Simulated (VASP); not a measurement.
A run of VASP 6.6.1:

POSCAR

```
SnTe
1.0
    0.0000000000      3.5839840137      3.5839840137
    3.5839840137      0.0000000000      3.5839840137
    3.5839840137      3.5839840137      0.0000000000
Sn Te
1 1
Direct
    0.0000000000      0.0000000000      0.0000000000
    0.2500000000      0.2500000000      0.2500000000
```

File INCAR.step1:

```
SYSTEM = SnTe
  ALGO = Normal
  EDIFF = 1E-5
  ENCUT = 550
  GGA = PE
  GGA_COMPAT = .False.
  ISMEAR = 0
  LASPH = .True.
  LCHARG = .False.
  LREAL = .False.
  LWAVE = .True.
  NBANDS = 17
  NELM = 120
  PREC = Accurate
  SIGMA = 0.2
```

File INCAR.step2:

```
SYSTEM = SnTe
  ALGO = Normal
  EDIFF = 1E-6
  ENCUT = 550
  GGA_COMPAT = .False.
  ISIF = 2
  ISMEAR = 0
  ISTART = 1
  LASPH = .True.
  LCHARG = .False.
  LMIXTAU = .True.
  LREAL = .False.
  LWAVE = .False.
  METAGGA = R2SCAN
  NBANDS = 17
  NELM = 120
  PREC = Accurate
  SIGMA = 0.2
```

Contents of KPOINTS:

```
k-points
0
Gamma
  4 4 4
  0 0 0
```

Potentials or basis: VASP PAW PBE potentials, release 64 (Sn_d, Te).

The run is started by

```bash
$ cat potpaw_PBE.64/Sn_d/POTCAR potpaw_PBE.64/Te/POTCAR > POTCAR
$ cp INCAR.step1 INCAR
$ mpirun -np 1 vasp_std > vasp.out
$ cp INCAR.step2 INCAR
$ mpirun -np 1 vasp_std > vasp.out
```

Hardware: 1 thread of Intel Xeon 8481C, on a shared host.

Q: Estimate the wall time of this run.

A: Wall time 48 s on 1 thread of Intel Xeon 8481C, with other jobs on the host, peak memory 0.26 GiB. Counts: k points 8.
